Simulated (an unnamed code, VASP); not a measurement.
# SrHgN: VASP beside the unnamed code

Contents of INCAR:

```
ALGO = Normal
EDIFF = 1E-7
ENCUT = 520
GGA = PE
ISIF = 2
ISMEAR = 0
LASPH = T
LCHARG = F
LREAL = F
LWAVE = F
NBANDS = 20
NELM = 100
PREC = Accurate
SIGMA = 0.1
```

File KPOINTS:

```
k-points
0
Gamma
  4 4 4
```

File POSCAR:

```
SrHgN
1.0
    3.9472413400      0.0000000000      0.0000000000
    0.0000000000      3.9743918600      0.0000000000
    0.0000000000      0.0000000000      4.0048270600
Sr Hg N
1 1 1
Direct
    0.5000000000      0.5000000000      0.0000000000
    0.0000000000      0.0000000000      0.0000000000
    0.5000000000      0.5000000000      0.5000000000
```

Input for the unnamed code:

```yaml
crystal:
  lattice:
    - [3.94724134, 0.0, 0.0]
    - [0.0, 3.97439186, 0.0]
    - [0.0, 0.0, 4.00482706]
  atoms:
    - { symbol: Sr, position: [0.5, 0.5, 0.0] }
    - { symbol: Hg, position: [0.0, 0.0, 0.0] }
    - { symbol: "N", position: [0.5, 0.5, 0.5] }
basis:
  ecutwfc: 420
kpoints:
  mp_grid: { grid: [4, 4, 4] }
hamiltonian:
  xc: pbe
scf:
  occupations: { method: gaussian, width: 0.1 }
  lower_state_search: "off"
output:
  forces: true
  stress: true
  eigenvalues: true
```

Change from the starting cell: species swapped into the TbCoC type (Pmmm, No. 47).

Alike in both runs: task single point; functional PBE; k mesh 4 × 4 × 4; occupations gaussian, width 0.1 eV; no spin polarisation.

|  | VASP | unnamed code |
| --- | --- | --- |
| version | VASP 6.6.1 | unnamed code |
| potentials or method | VASP PAW PBE potentials, release 64 (Sr_sv, Hg, N) | scalar-relativistic, plane waves, PAW |
| plane-wave cutoff (eV) | 520 | 420 |
| valence electrons in the cell | 27 | 35 |

```csv
,VASP,unnamed code,unnamed code less VASP
gap on the k mesh at the Fermi level (eV),none,none,-
pressure (GPa),24.6,23.3,-1.29
"traceless stress, the component that is largest in VASP (GPa)",-2.77,-4.15,-1.384
```

A gap of «none» marks a metal or a gap that the smearing closes. VASP's potentials hold 27 valence electrons a cell and the unnamed code's 35, so a difference there can come from the potentials and not from the codes.

The k mesh is coarse, so the values compare programs but aren't converged. Neither program's run includes spin-orbit coupling.

Run times:

|  | VASP | unnamed code |
| --- | --- | --- |
| wall time | not given | 2.1 s |
| run on | 1 core | 1 thread |
| processor | virtual AMD Turin | Arm Neoverse V2 |
| launch command | `mpirun -np 1 vasp_std > vasp.out` | `dft run input.yaml --threads 1 --pin off --max-ram 2560MiB --backend cpu --events-out ev --progress --plain --runs-dir out` |

Each time is that of a single run on a host shared with other jobs, which can slow it. A time includes anything else that the run computed. The unnamed code was a development build. These times show the scale of the cost.
